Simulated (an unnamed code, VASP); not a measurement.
YbFe3 in VASP and in the unnamed code

```
CELL_PARAMETERS angstrom
4.00451 0.00000 0.00000
0.00000 4.00451 0.00000
0.00000 0.00000 4.00451
ATOMIC_POSITIONS crystal
Yb 0.00000 0.00000 0.00000
Fe 0.00000 0.50000 0.50000
Fe 0.50000 0.50000 0.00000
Fe 0.50000 0.00000 0.50000
```

Alike in both runs: task single point; functional PBE; k mesh 8 × 8 × 8; occupations gaussian, width 0.05 eV; collinear spin.

|  | VASP | unnamed code |
| --- | --- | --- |
| version | VASP 6.6.1 | unnamed code |
| potentials or method | VASP PAW PBE potentials, release 64 (Yb, Fe) | scalar-relativistic, plane waves, PAW |
| plane-wave cutoff (eV) | 520 | 420 |
| valence electrons in the cell | 48 | 72 |

```csv
,VASP,unnamed code,unnamed code less VASP
gap on the k mesh at the Fermi level (eV),none,none,-
pressure (GPa),-5.5,-6.0,-0.57
net moment per atom (μB),1.89,1.90,+0.014
size of the moment on the site where the two differ most (μB),0.23,0.32,+0.085
```

Site moments also hang on the region over which each program counts them. A gap of «none» marks a metal or a gap that the smearing closes. VASP's potentials hold 48 valence electrons a cell and the unnamed code's 72, so a difference there can come from the potentials and not from the codes.

Neither program's run includes spin-orbit coupling.

Time and hardware:

- unnamed code: 29 s of wall time on 2 threads of an Arm Neoverse V2, started by `dft run input.yaml --threads 2 --pin off --max-ram 2662MiB --backend cpu --events-out ev --progress --plain --runs-dir out`.

Each run was timed once on a shared host, so it is rough. A time includes anything else that the run computed. The unnamed code was a development build.
